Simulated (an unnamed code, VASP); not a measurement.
AlP in VASP and in the unnamed code

File POSCAR:

```
AlP
1.0
    0.0000000000      2.7392607939      2.7392607939
    2.7392607939      0.0000000000      2.7392607939
    2.7392607939      2.7392607939      0.0000000000
Al P
1 1
Direct
    0.0000000000      0.0000000000      0.0000000000
    0.2500000000      0.2500000000      0.2500000000
```

The input INCAR.step1:

```
SYSTEM = AlP
ALGO     = Normal         ! electronic algorithm
EDIFF    = 1E-5           ! SCF threshold, eV
ENCUT    = 550            ! plane-wave cutoff, eV
GGA      = PE             ! functional
GGA_COMPAT= .False.      
ISMEAR   = 0              ! smearing method
LASPH    = .True.         ! aspherical terms in the spheres
LCHARG   = .False.        ! write CHGCAR
LREAL    = .False.        ! projectors in reciprocal space
LWAVE    = .True.         ! write WAVECAR
NBANDS   = 11             ! bands
NELM     = 120            ! most SCF steps
PREC     = Accurate       ! precision mode
SIGMA    = 0.01           ! smearing width, eV
```

File INCAR.step2:

```
SYSTEM = AlP
ALGO     = Normal         ! electronic algorithm
EDIFF    = 1E-6           ! SCF threshold, eV
ENCUT    = 550            ! plane-wave cutoff, eV
GGA_COMPAT= .False.      
ISIF     = 2              ! what is computed and relaxed
ISMEAR   = 0              ! smearing method
ISTART   = 1            
LASPH    = .True.         ! aspherical terms in the spheres
LCHARG   = .False.        ! write CHGCAR
LMIXTAU  = .True.       
LREAL    = .False.        ! projectors in reciprocal space
LWAVE    = .False.        ! write WAVECAR
METAGGA  = R2SCAN         ! meta-GGA
NBANDS   = 11             ! bands
NELM     = 120            ! most SCF steps
PREC     = Accurate       ! precision mode
SIGMA    = 0.01           ! smearing width, eV
```

File KPOINTS:

```
k-points
0
Gamma
  8 8 8
  0 0 0
```

Input for the unnamed code:

```yaml
crystal:
  lattice:
    - [0.0, 2.7392607939, 2.7392607939]
    - [2.7392607939, 0.0, 2.7392607939]
    - [2.7392607939, 2.7392607939, 0.0]
  atoms:
    - { symbol: Al, position: [0.0, 0.0, 0.0] }
    - { symbol: P, position: [0.25, 0.25, 0.25] }
kpoints:
  mp_grid: { grid: [8, 8, 8] }
  band_path:
    path:
      - [0.0, 0.0, 0.0]
      - [-0.5, -0.5, 0.0]
      - [-0.375, -0.375, 0.25]
      - [-0.375, 0.0, 0.375]
      - [0.0, 0.0, 0.5]
      - [-0.5, -0.25, 0.25]
      - [0.0, 0.5, 0.5]
    npoints: 1
hamiltonian:
  xc: r2scan
scf:
  occupations: { method: fixed }
  n_extra_bands: 4
output:
  forces: true
  stress: true
  eigenvalues: true
```

Alike in both runs: task single point; functional r2SCAN; k mesh 8 × 8 × 8; no spin polarisation.

|  | VASP | unnamed code |
| --- | --- | --- |
| version | VASP 6.6.1 | unnamed code |
| potentials or method | VASP PAW PBE potentials, release 64 (Al, P) | plane waves, PAW |
| plane-wave cutoff (eV) | 550 | 500 |
| occupations | gaussian, width 0.01 eV | fixed |
| valence electrons in the cell | 8 | 8 |

```csv
,VASP,unnamed code,unnamed code less VASP
gap on the k mesh at the Fermi level (eV),1.93,1.93,-0.002
pressure (GPa),-0.3,0.0,+0.30
```

VASP's potentials were made for PBE, not for r2SCAN.

Cost of the runs:

- unnamed code: 0.92 s of wall time on 4 threads of an Intel Xeon Platinum 8488C (Sapphire Rapids), started by `dft run input.yaml --threads 4 --pin off --max-ram 4608MiB --backend cpu --events-out ev --progress --plain --runs-dir out`.

Each time is that of a single run on a shared host, so it is rough. A run may also have computed things that aren't shown. The unnamed code was a development build. These times show the scale of the cost.
